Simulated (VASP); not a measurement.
A run of VASP 6.6.1 is set up as follows.

INCAR

```
SYSTEM = Gd
ALGO     = Normal         ! electronic algorithm
EDIFF    = 1E-6           ! SCF threshold, eV
ENCUT    = 600            ! plane-wave cutoff, eV
GGA      = PE             ! functional
GGA_COMPAT= .False.      
ISIF     = 2              ! what is computed and relaxed
ISMEAR   = 0              ! smearing method
ISPIN    = 2              ! spin polarisation
LASPH    = .True.         ! aspherical terms in the spheres
LCHARG   = .False.        ! write CHGCAR
LDAU     = .True.         ! DFT+U
LDAUJ    = 0            
LDAUL    = 3              ! shell
LDAUPRINT= 1            
LDAUTYPE = 2            
LDAUU    = 4              ! U, eV
LMAXMIX  = 6              ! l up to which the mixer works
LORBIT   = 11             ! projections on sites
LREAL    = .False.        ! projectors in reciprocal space
LWAVE    = .False.        ! write WAVECAR
MAGMOM   = 7 7            ! initial moments
NBANDS   = 29             ! bands
NELM     = 200            ! most SCF steps
PREC     = Accurate       ! precision mode
SIGMA    = 0.1            ! smearing width, eV
```

KPOINTS

```
k-points
0
Gamma
  6 6 4
  0 0 0
```

File POSCAR:

```
Gd
1.0
    3.6360000000      0.0000000000      0.0000000000
   -1.8180000000      3.1488683680      0.0000000000
    0.0000000000      0.0000000000      5.7826000000
Gd
2
Direct
    0.3333333330      0.6666666670      0.2500000000
    0.6666666670      0.3333333330      0.7500000000
```

Potentials or basis: VASP PAW PBE potentials, release 64 (Gd).

Launch:

```sh
$ cat potpaw_PBE.64/Gd/POTCAR > POTCAR
$ mpirun -np 1 vasp_std > vasp.out
```

Q: What does it give for the site moments?

A: Gd +7.11 μB.

Q: Estimate the net moment.

A: 15.59 μB per cell.

Stress tensor (GPa, compression positive):
```
0.48 0.00 0.00
0.00 0.48 0.00
0.00 0.00 1.09
```

 The state reached can hang on the start; a lower one may exist.

Run time: the PBE+U single point behind this (2 atoms in its input) took 4 min (wall time) on one MPI rank of Intel Xeon 8481C. The host was shared, so the time is rough.
